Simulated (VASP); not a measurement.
# Ga2SiS in VASP: further runs, part 2 of 3

VASP 6.6.1. The steps go on from the part before.

**3. Single point, PBE**

Contents of INCAR:

```
SYSTEM = Ga2SiS
PREC     = Accurate       ! precision mode
ENCUT    = 500            ! plane-wave cutoff, eV
EDIFF    = 1E-6           ! SCF threshold, eV
ISMEAR   = 0              ! smearing method
SIGMA    = 0.15           ! smearing width, eV
LREAL    = .False.        ! projectors in reciprocal space
LASPH    = .True.         ! aspherical terms in the spheres
NELM     = 120            ! most SCF steps
ALGO     = Normal         ! electronic algorithm
ISIF     = 2              ! what is computed and relaxed
LWAVE    = .False.        ! write WAVECAR
LCHARG   = .False.        ! write CHGCAR
GGA      = PE             ! functional
NBANDS   = 26             ! bands
GGA_COMPAT= .False.
```

Contents of KPOINTS:

```
Automatic mesh
0
Gamma
  4 4 3
  0 0 0
```

Contents of POSCAR:

```
Ga2SiS
1.0
    4.9791516819      0.0000000000      0.0000000000
    0.0000000000      4.9791516819      0.0000000000
    0.0000000000      0.0000000000      3.4200031053
Ga Si S
2 1 1
Direct
    0.0000000000      0.5000000000      0.0000000000
    0.5000000000      0.0000000000      0.0000000000
    0.0000000000      0.0000000000      0.0000000000
    0.5000000000      0.5000000000      0.0000000000
```

Potentials or basis: VASP PAW PBE potentials, release 64 (Ga_d, Si, S).

Started as:

```sh
$ cat potpaw_PBE.64/Ga_d/POTCAR potpaw_PBE.64/Si/POTCAR potpaw_PBE.64/S/POTCAR > POTCAR
$ mpirun -np 1 vasp_std > vasp.out
```

OUTCAR:

```text
SYSTEM = Ga2SiS
   PREC = Accurate
   ENCUT = 500
   EDIFF = 1E-6
   ISMEAR = 0
   LREAL = .False.
   LASPH = .True.
   NELM = 120
   ISIF = 2
   GGA = PE

 ion  position               nearest neighbor table
   1  0.000  0.500  0.000-   3 2.49   4 2.49   3 2.49   4 2.49
   2  0.500  0.000  0.000-   3 2.49   4 2.49   4 2.49   3 2.49
   3  0.000  0.000  0.000-   1 2.49   2 2.49   1 2.49   2 2.49
   4  0.500  0.500  0.000-   1 2.49   2 2.49   2 2.49   1 2.49

  LATTYP: Found a simple tetragonal cell.
 ALAT       =     4.9791516819
 C/A-ratio  =     0.6868646155

  Lattice vectors:

 A1 = (   4.9791516819,   0.0000000000,   0.0000000000)
 A2 = (   0.0000000000,   4.9791516819,   0.0000000000)
 A3 = (   0.0000000000,   0.0000000000,   3.4200031053)

Analysis of symmetry for initial positions (statically):
=====================================================================
 Subroutine PRICEL returns:
 Original cell was already a primitive cell.

 Routine SETGRP: Setting up the symmetry group for a
 simple tetragonal supercell.
[... 154 lines left out ...]
  free energy    TOTEN  =       -14.67943435 eV

  energy without entropy =      -14.66432652  energy(sigma->0) =      -14.67188044

 E-fermi :   4.2516     XC(G=0):  -9.7901

 val. band max:        4.2515426409   @ k =   0.5000   0.5000   0.3333
 cond. band min:       4.3140790597   @ k =   0.5000   0.5000   0.0000
 fundamental gap:      0.0625364189
 Fermi energy:         4.2516097646

 k-point     1 :       0.0000    0.0000    0.0000
  band No.  band energies     occupation
      1     -10.7889      2.00000
      2     -10.5813      2.00000
      3     -10.5163      2.00000
      4     -10.4393      2.00000
      5     -10.4393      2.00000
      6     -10.4273      2.00000
[... 337 lines left out ...]
     25      10.2456      0.00000
     26      10.3226      0.00000

------------------------ aborting loop because EDIFF is reached ----------------------------------------

  FORCE on cell =-STRESS in cart. coord.  units (eV):
  Direction    XX          YY          ZZ          XY          YZ          ZX
  --------------------------------------------------------------------------------------
  -------------------------------------------------------------------------------------
  Total        0.2529472      0.2529472     -0.0580570      0.0000000      0.0000000      0.0000000
  in kB        4.7797279      4.7797279     -1.0970536      0.0000000      0.0000000      0.0000000
  external PRESSURE =       2.8208008 kB  Pullay stress =       0.0000000 kB

 VOLUME and BASIS-vectors are now :
 -----------------------------------------------------------------------------
  energy-cutoff  :      500.00
  volume of cell :       84.79
      direct lattice vectors                 reciprocal lattice vectors
     4.979151682  0.000000000  0.000000000     0.200837425  0.000000000  0.000000000
     0.000000000  4.979151682  0.000000000     0.000000000  0.200837425  0.000000000
     0.000000000  0.000000000  3.420003105     0.000000000  0.000000000  0.292397395

 POSITION                                       TOTAL-FORCE (eV/Angst)
 -----------------------------------------------------------------------------------
      0.00000      2.48958      0.00000         0.000000      0.000000      0.000000
      2.48958      0.00000      0.00000         0.000000      0.000000      0.000000
      0.00000      0.00000      0.00000         0.000000      0.000000      0.000000
      2.48958      2.48958      0.00000         0.000000      0.000000      0.000000
 -----------------------------------------------------------------------------------
    total drift:                                0.000000     -0.000000     -0.000000

  FREE ENERGIE OF THE ION-ELECTRON SYSTEM (eV)
  ---------------------------------------------------
  free  energy   TOTEN  =       -14.6794343509 eV

  energy  without entropy=      -14.6643265213  energy(sigma->0) =      -14.67188044
```

OSZICAR:

```text
N       E                     dE             d eps       ncg     rms          rms(c)
DAV:   1     0.240286964830E+03    0.24029E+03   -0.16528E+04   636   0.197E+03
DAV:   2     0.144416391884E+02   -0.22585E+03   -0.21694E+03   680   0.437E+02
DAV:   3    -0.141049210695E+02   -0.28547E+02   -0.27937E+02   760   0.121E+02
DAV:   4    -0.152535032085E+02   -0.11486E+01   -0.11405E+01   772   0.247E+01
DAV:   5    -0.152851964779E+02   -0.31693E-01   -0.31663E-01   840   0.381E+00    0.739E+00
DAV:   6    -0.147269100319E+02    0.55829E+00   -0.10659E+00   872   0.147E+01    0.469E+00
DAV:   7    -0.146830362642E+02    0.43874E-01   -0.31070E-01   792   0.322E+00    0.191E+00
DAV:   8    -0.146796041589E+02    0.34321E-02   -0.37762E-02   762   0.186E+00    0.455E-01
DAV:   9    -0.146795182549E+02    0.85904E-04   -0.72929E-03   830   0.732E-01    0.151E-01
DAV:  10    -0.146793607588E+02    0.15750E-03   -0.10749E-03   764   0.274E-01    0.486E-02
DAV:  11    -0.146794230375E+02   -0.62279E-04   -0.20232E-04   738   0.978E-02    0.381E-02
DAV:  12    -0.146794328415E+02   -0.98040E-05   -0.17716E-05   758   0.252E-02    0.817E-03
DAV:  13    -0.146794344171E+02   -0.15756E-05   -0.38887E-06   638   0.208E-02    0.272E-03
DAV:  14    -0.146794343509E+02    0.66213E-07   -0.52971E-07   404   0.548E-03
   1 F= -.14679434E+02 E0= -.14671880E+02  d E =-.151078E-01
```

It took 21 s on 1 thread of Intel Xeon 8481C, shared host; peak memory 0.19 GiB.

Results:

| Quantity | Value |
| --- | --- |
| Free energy | -14.6794 eV |
| Pressure | 0.3 GPa |
| Band gap on the k mesh | zero (bands 18 and 19 overlap by 3.67 eV) |

Stress tensor (GPa, compression positive):
```
 0.48  0.00  0.00
 0.00  0.48  0.00
 0.00  0.00 -0.11
```

Levels at points of the mesh, in eV from the Fermi level:
```csv
k point,band 16,band 17,band 18,band 19,band 20,band 21
"(0.00, 0.00, 0.00)",-1.24,-1.24,-0.58,-0.39,3.05,4.71
"(0.50, 0.00, 0.00)",-2.77,-0.30,0.67,2.42,2.87,5.79
"(0.50, 0.50, 0.00)",0.06,0.06,2.81,3.39,3.70,3.71
```

Caveat: the k points lie up to 0.61 Å⁻¹ apart, too coarse for converged energies and pressures of a metal.

(Part 2 of 3 ends here.)

The gap in the log of VASP goes by the Fermi energy; the results here count the filled bands.